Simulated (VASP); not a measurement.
# Tb2GeO in VASP: further runs

The runs below take Tb2GeO through single point, relaxation of cell and atoms, with PBE.

Everything below comes from runs of VASP 6.6.1. Logs are shortened: lines on timing, memory, paths and dates and some standing lists are left out, and cuts for length are marked.

**1. The cell of the first run**

The structure is monoclinic, space group C2/m (No. 12). The conventional cell has a = 7.795 Å, b = 4.490 Å, c = 7.353 Å, α = 90.00°, β = 109.08°, γ = 90.00°. Within 2.7 Å of Tb (site symmetry m) lie 1 O at 2.03 Å. Within 3.9 Å of Ge (site symmetry 2/m) lie 6 Tb at 2.97 to 2.98 Å. Within 2.7 Å of O (site symmetry 2/m) lie 2 Tb at 2.03 Å.

The cell was built from a structure type or drawn by symmetry, and may not be a known phase.

**2. Single point, PBE**

INCAR

```
ALGO = Normal
EDIFF = 1E-6
ENCUT = 600
GGA = PE
GGA_COMPAT = F
ISIF = 2
ISMEAR = 0
LASPH = T
LCHARG = F
LMAXMIX = 6
LREAL = F
LWAVE = F
NBANDS = 27
NELM = 200
PREC = Accurate
SIGMA = 0.15
```

KPOINTS

```
k-points
0
Gamma
  4 4 3
```

POSCAR

```
Tb2GeO
1.0
    3.8971988767     -2.2451372796     -0.0306618638
    3.8971988767      2.2451372796     -0.0306618638
   -2.3485164268      0.0000000000      6.9677158037
Tb Ge O
2 1 1
Direct
    0.3982393140      0.3982393140      0.2076531406
    0.6017606860      0.6017606860      0.7923468594
    0.0000000000      0.0000000000      0.0000000000
    0.5000000000      0.5000000000      0.5000000000
```

Potentials or basis: VASP PAW PBE potentials, release 64 (Tb_3, Ge_d, O), 4f in core.

Launch:

```console
cat potpaw_PBE.64/Tb_3/POTCAR potpaw_PBE.64/Ge_d/POTCAR potpaw_PBE.64/O/POTCAR > POTCAR
mpirun -np 1 vasp_std > vasp.out
```

OUTCAR:

```text
EDIFF = 1E-6
   ENCUT = 600
   GGA = PE
   ISIF = 2
   ISMEAR = 0
   LASPH = T
   LREAL = F
   NELM = 200
   PREC = Accurate

 ion  position               nearest neighbor table
   1  0.398  0.398  0.208-   4 2.03   3 2.97   3 2.97   3 2.98
   2  0.602  0.602  0.792-   4 2.03   3 2.97   3 2.97   3 2.98
   3  0.000  0.000  0.000-   2 2.97   2 2.97   1 2.97   1 2.97   1 2.98   2 2.98
   4  0.500  0.500  0.500-   1 2.03   2 2.03

  LATTYP: Found a base centered monoclinic cell.
 ALAT       =     7.7946389870
 B/A-ratio  =     0.5760721653
 C/A-ratio  =     0.9433230864
 COS(beta)  =    -0.3268470725

  Lattice vectors:

 A1 = (   3.8971988767,  -2.2451372796,  -0.0306618638)
 A2 = (   3.8971988767,   2.2451372796,  -0.0306618638)
 A3 = (  -2.3485164268,   0.0000000000,   6.9677158037)

Analysis of symmetry for initial positions (statically):
=====================================================================
 Subroutine PRICEL returns:
 Original cell was already a primitive cell.

 Routine SETGRP: Setting up the symmetry group for a
 base centered monoclinic supercell.

 Subroutine GETGRP returns: Found  4 space group operations
 (whereof  4 operations were pure point group operations)
 out of a pool of  4 trial point group operations.

The static configuration has the point symmetry C_2h.

Analysis of symmetry for dynamics (positions and initial velocities):
=====================================================================
 Subroutine PRICEL returns:
 Original cell was already a primitive cell.

 Routine SETGRP: Setting up the symmetry group for a
 base centered monoclinic supercell.

 Subroutine GETGRP returns: Found  4 space group operations
 (whereof  4 operations were pure point group operations)
 out of a pool of  4 trial point group operations.

The dynamic configuration has the point symmetry C_2h.

 Subroutine INISYM returns: Found  4 space group operations
 (whereof  4 operations are pure point group operations),
 and found     1 'primitive' translations

----------------------------------------------------------------------------------------

                                     Primitive cell

  volume of cell :     121.6081

  direct lattice vectors                    reciprocal lattice vectors
     3.897198877 -2.245137280 -0.030661864     0.128638406 -0.222703531  0.043358457
     3.897198877  2.245137280 -0.030661864     0.128638406  0.222703531  0.043358457
    -2.348516427  0.000000000  6.967715804     0.001132163  0.000000000  0.143900660

  length of vectors
     4.497748397  4.497748397  7.352862907     0.260815372  0.260815372  0.143905114

  position of ions in fractional coordinates (direct lattice)
     0.398239314  0.398239314  0.207653141
     0.601760686  0.601760686  0.792346859
     0.000000000  0.000000000  0.000000000
     0.500000000  0.500000000  0.500000000

  ion indices of the primitive-cell ions
   primitive index   ion index
                 1           1
                 2           2
                 3           3
                 4           4

----------------------------------------------------------------------------------------

 KPOINTS: k-points

Automatic generation of k-mesh.
 Grid dimensions read from file:
 generate k-points for:    4    4    3

 Generating k-lattice:

  Cartesian coordinates                     Fractional coordinates (reciprocal lattice)
     0.032159601 -0.055675883  0.010839614     0.250000000  0.000000000  0.000000000
     0.032159601  0.055675883  0.010839614     0.000000000  0.250000000  0.000000000
     0.000377388  0.000000000  0.047966887     0.000000000  0.000000000  0.333333333

  Length of vectors
     0.065203843  0.065203843  0.047968371

  Shift w.r.t. Gamma in fractional coordinates (k-lattice)
     0.000000000  0.000000000  0.000000000

 Subroutine IBZKPT returns following result:
 ===========================================

 Found     17 irreducible k-points:

 Following reciprocal coordinates:
            Coordinates               Weight
  0.000000  0.000000  0.000000      1.000000
  0.250000 -0.000000  0.000000      4.000000
  0.500000 -0.000000  0.000000      2.000000
  0.250000  0.250000  0.000000      2.000000
  0.500000  0.250000  0.000000      4.000000
 -0.250000  0.250000  0.000000      2.000000
[... 9 lines left out ...]
 -0.250000  0.500000  0.333333      4.000000
 -0.250000 -0.250000  0.333333      2.000000
   k-points           NKPTS =     17   k-points in BZ     NKDIM =     17   number of bands    NBANDS=     27
   number of dos      NEDOS =    301   number of ions     NIONS =      4
   total plane-waves  NPLWV =  77760
   dimension x,y,z NGX =    36 NGY =   36 NGZ =   60
   dimension x,y,z NGXF=    72 NGYF=   72 NGZF=  120
   ions per type =               2   1   1
   NGX,Y,Z   is equivalent  to a cutoff of  13.31, 13.31, 13.57 a.u.
   NGXF,Y,Z  is equivalent  to a cutoff of  26.61, 26.61, 27.13 a.u.
 SYSTEM =  unknown system
   PREC   = accura    normal or accurate (medium, high low for compatibility)
   ISTART =      0    job   : 0-new  1-cont  2-samecut
   ICHARG =      2    charge: 1-file 2-atom 10-const
   ISPIN  =      1    spin polarized calculation?
   LNONCOLLINEAR =      F non collinear calculations
   LSORBIT =      F    spin-orbit coupling
   LASPH  =      T    aspherical Exc in radial PAW
   ENCUT  =  600.0 eV  44.10 Ry    6.64 a.u.   8.98  8.98 14.69*2*pi/ulx,y,z
   NELM   =    200;   NELMIN=  2; NELMDL= -5     # of ELM steps
   EDIFF  = 0.1E-05   stopping-criterion for ELM
   LREAL  =      F    real-space projection
   EDIFFG = 0.1E-04   stopping-criterion for IOM
   NSW    =      0    number of steps for IOM
   IBRION =     -1    ionic relax: 0-MD 1-quasi-New 2-CG
   NFREE  =      0    steps in history (QN), initial steepest desc. (CG)
   ISIF   =      2    stress and relaxation
   ISYM   =      2    0-nonsym 1-usesym 2-fastsym
   POTIM  = 0.5000    time-step for ionic-motion
   TEBEG  =    0.0;   TEEND  =   0.0 temperature during run
   PSTRESS=    0.0 pullay stress
   NELECT =      38.0000    total number of electrons
   NUPDOWN=      -1.0000    fix difference up-down
   EMIN   =  10.00;   EMAX   =-10.00  energy-range for DOS
   EFERMI =   0.00;   METHOD = LEGACY
   ISMEAR =     0;   SIGMA  =   0.15  broadening in eV -4-tet -1-fermi 0-gaus
   EFERMI_NEDOS =   21; number of points for ismear=-14 and -15
   IALGO  =     38    algorithm
   IMIX   =      4    mixing-type and parameters
     AMIX     =   0.40;   BMIX     =  1.00
     AMIX_MAG =   1.60;   BMIX_MAG =  1.00
  volume/ion in A,a.u.               =      30.40       205.16
  Fermi-wavevector in a.u.,A,eV,Ry     =   1.110917  2.099330 16.791462  1.234138
  Thomas-Fermi vector in A             =   2.247475
   LORBIT       =      0    0 simple, 1 ext, 2 COOP (PROOUT), +10 PAW based schemes
   GGA     = PE    functional components
   LHFCALC =     F    Hartree Fock is set to
   AEXX    =    0.0000 exact exchange contribution
   IVDW    =     0    specifies the selected vdW correction
   LEPSILON=     F    determine dielectric tensor
   LRPA    =     F    only Hartree local field effects (RPA)
 non-spin polarized calculation
 Gauss-broadening in eV      SIGMA  =   0.15
  energy-cutoff  :      600.00
  volume of cell :      121.61
 maximum number of plane-waves:      4081
   NGX = 17   NGY = 17   NGZ = 29

 number of electron      38.0000004 magnetization

 Free energy of the ion-electron system (eV)
  ---------------------------------------------------
  ext. energy  EPLUGINS =         0.00000000
  ---------------------------------------------------
  free energy    TOTEN  =       -24.83621551 eV

  energy without entropy =      -24.83615644  energy(sigma->0) =      -24.83618598

 E-fermi :   1.6467     XC(G=0):  -8.3852

 val. band max:        1.3284325321   @ k =   0.5000   0.5000   0.0000
 cond. band min:       1.9553735232   @ k =   0.5000   0.5000   0.0000
 fundamental gap:      0.6269409911
 Fermi energy:         1.6467189122

 k-point     1 :       0.0000    0.0000    0.0000
  band No.  band energies     occupation
      1     -21.4620      2.00000
      2     -21.3131      2.00000
      3     -21.3098      2.00000
      4     -21.2194      2.00000
      5     -21.2192      2.00000
      6     -21.1986      2.00000
[... 19 lines left out ...]
     26       6.4086      0.00000
     27       6.5167      0.00000

 k-point     2 :       0.2500   -0.0000    0.0000
  band No.  band energies     occupation
      1     -21.4299      2.00000
      2     -21.3048      2.00000
      3     -21.2955      2.00000
      4     -21.2235      2.00000
      5     -21.2194      2.00000
      6     -21.2098      2.00000
[... 19 lines left out ...]
     26       6.5868      0.00000
     27       6.9782      0.00000

 k-point     3 :       0.5000   -0.0000    0.0000
  band No.  band energies     occupation
      1     -21.3905      2.00000
      2     -21.3007      2.00000
      3     -21.2752      2.00000
      4     -21.2326      2.00000
      5     -21.2226      2.00000
      6     -21.2161      2.00000
[... 19 lines left out ...]
     26       5.4210      0.00000
     27       6.3765      0.00000

 k-point     4 :       0.2500    0.2500    0.0000
  band No.  band energies     occupation
      1     -21.4304      2.00000
      2     -21.3069      2.00000
      3     -21.2779      2.00000
      4     -21.2226      2.00000
      5     -21.2195      2.00000
      6     -21.2055      2.00000
[... 19 lines left out ...]
     26       6.4226      0.00000
     27       6.8334      0.00000
[... 306 lines left out ...]
      4     -21.2292      2.00000
      5     -21.2211      2.00000
      6     -21.2162      2.00000
[... 19 lines left out ...]
     26       5.5335      0.00000
     27       6.7291      0.00000

 k-point    16 :      -0.2500    0.5000    0.3333
  band No.  band energies     occupation
      1     -21.4151      2.00000
      2     -21.2863      2.00000
      3     -21.2739      2.00000
      4     -21.2260      2.00000
      5     -21.2210      2.00000
      6     -21.2112      2.00000
[... 19 lines left out ...]
     26       6.0916      0.00000
     27       6.5961      0.00000

 k-point    17 :      -0.2500   -0.2500    0.3333
  band No.  band energies     occupation
      1     -21.4209      2.00000
      2     -21.3076      2.00000
      3     -21.2903      2.00000
      4     -21.2243      2.00000
      5     -21.2194      2.00000
      6     -21.2106      2.00000
[... 19 lines left out ...]
     26       6.5498      0.00000
     27       7.1239      0.00000

------------------------ aborting loop because EDIFF is reached ----------------------------------------

  FORCE on cell =-STRESS in cart. coord.  units (eV):
  Direction    XX          YY          ZZ          XY          YZ          ZX
  --------------------------------------------------------------------------------------
  -------------------------------------------------------------------------------------
  Total       -0.0006223     -0.0080624      0.8092911      0.0000000      0.0000000     -0.0128632
  in kB       -0.0081989     -0.1062216     10.6623440      0.0000000      0.0000000     -0.1694722
  external PRESSURE =       3.5159745 kB  Pullay stress =       0.0000000 kB

 VOLUME and BASIS-vectors are now :
 -----------------------------------------------------------------------------
  energy-cutoff  :      600.00
  volume of cell :      121.61
      direct lattice vectors                 reciprocal lattice vectors
     3.897198877 -2.245137280 -0.030661864     0.128638406 -0.222703531  0.043358457
     3.897198877  2.245137280 -0.030661864     0.128638406  0.222703531  0.043358457
    -2.348516427  0.000000000  6.967715804     0.001132163  0.000000000  0.143900660

 POSITION                                       TOTAL-FORCE (eV/Angst)
 -----------------------------------------------------------------------------------
      2.61636      0.00000      1.42245        -0.008990      0.000000     -0.201046
      2.82952      0.00000      5.48395         0.008990      0.000000      0.201046
      0.00000      0.00000      0.00000         0.000000      0.000000      0.000000
      2.72294      0.00000      3.45320         0.000000      0.000000      0.000000
 -----------------------------------------------------------------------------------
    total drift:                               -0.000000      0.000000     -0.000000

  FREE ENERGIE OF THE ION-ELECTRON SYSTEM (eV)
  ---------------------------------------------------
  free  energy   TOTEN  =       -24.8362155135 eV

  energy  without entropy=      -24.8361564399  energy(sigma->0) =      -24.83618598
```

It took 53 s on 1 thread of AMD EPYC 9R45 (Zen 5), shared host; peak memory 0.26 GiB.

Results:

```
Free energy            : -24.8362 eV
Pressure               : 0.4 GPa
Largest force          : 0.201 eV/Å
Band gap on the k mesh : 0.63 eV
```

Forces on the atoms (eV/Å):
```
Tb  -0.009  0.000 -0.201
Tb   0.009  0.000  0.201
Ge   0.000  0.000  0.000
O    0.000  0.000  0.000
```

Stress tensor (GPa, compression positive):
```
 0.00  0.00 -0.02
 0.00 -0.01  0.00
-0.02  0.00  1.07
```

Levels at points of the mesh, in eV from the valence-band top:
```csv
k point,band 15,band 16,band 17,band 18,band 19,band 20,band 21,band 22,band 23,band 24
"(0.00, 0.00, 0.00)",-2.72,-2.70,-1.83,-0.32,-0.28,1.20,1.91,1.94,3.23,3.25
"(0.50, 0.00, 0.00)",-3.08,-2.75,-2.06,-0.30,-0.27,1.03,3.07,3.53,3.55,4.03
"(0.50, 0.50, 0.00)",-3.09,-2.85,-1.59,-0.21,0.00,0.63,2.93,3.54,3.75,3.79
```

Caveat: spin-orbit coupling is left out, which moves the levels of the heavy elements; an odd mesh through Γ misses points on the zone boundary, where band edges can lie; the 4f electrons are frozen in the core, so they carry no moment and show no levels.

(Part 1 of 3 ends here.)
